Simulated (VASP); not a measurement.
Set up this calculation in VASP 6.6.1, as the native input.

```
Task                   : single point
Functional             : PBEsol
Potentials or basis    : VASP PAW PBE potentials, release 64 (Mg, Se)
Cutoff                 : 600 eV
k mesh                 : 6 × 6 × 6
Occupations            : gaussian, width 0.02 eV
Spin                   : no spin polarisation
Dipole correction      : no
Further INCAR settings : ALGO = Normal; EDIFF = 1e-06; NBANDS = 11
```

The structure of MgSe (sol2) lies in POSCAR:

```
MgSe
1.0
    0.0000000000      2.9388459875      2.9963342283
    2.9388459875      0.0000000000      2.9963342283
    2.9388459875      2.9388459875      0.0000000000
Mg Se
1 1
Direct
    0.0000000000      0.0000000000      0.0000000000
    0.2500000000      0.2500000000      0.2500000000
```

This cell differs from its parent crystal: strained cell.

One way to write it, as run:

INCAR

```
PREC = Accurate
ENCUT = 600
EDIFF = 1E-6
ISMEAR = 0
SIGMA = 0.02
LREAL = False
LASPH = True
NELM = 120
ALGO = Normal
ISIF = 2
LWAVE = False
LCHARG = True
GGA = PS
LELF = True
LVHAR = True
NBANDS = 11
GGA_COMPAT = False
```

KPOINTS

```
Automatic mesh
0
Gamma
  6 6 6
```

Potentials or basis: VASP PAW PBE potentials, release 64 (Mg, Se).

Launch:

```sh
$ cat potpaw_PBE.64/Mg/POTCAR potpaw_PBE.64/Se/POTCAR > POTCAR
$ mpirun -np 1 vasp_std > vasp.out
```

Results of the run:

```yaml
Pressure: 0.5 GPa
Band_gap_on_the_k_mesh: 2.55 eV, direct
```

Caveat: the cell differs from its parent crystal (strained cell); the PAW data sets were made with another functional, which shifts forces and pressure a little.

It took 34 s on 1 thread of Intel Xeon 8259CL, on a shared host, peak memory 0.21 GiB.
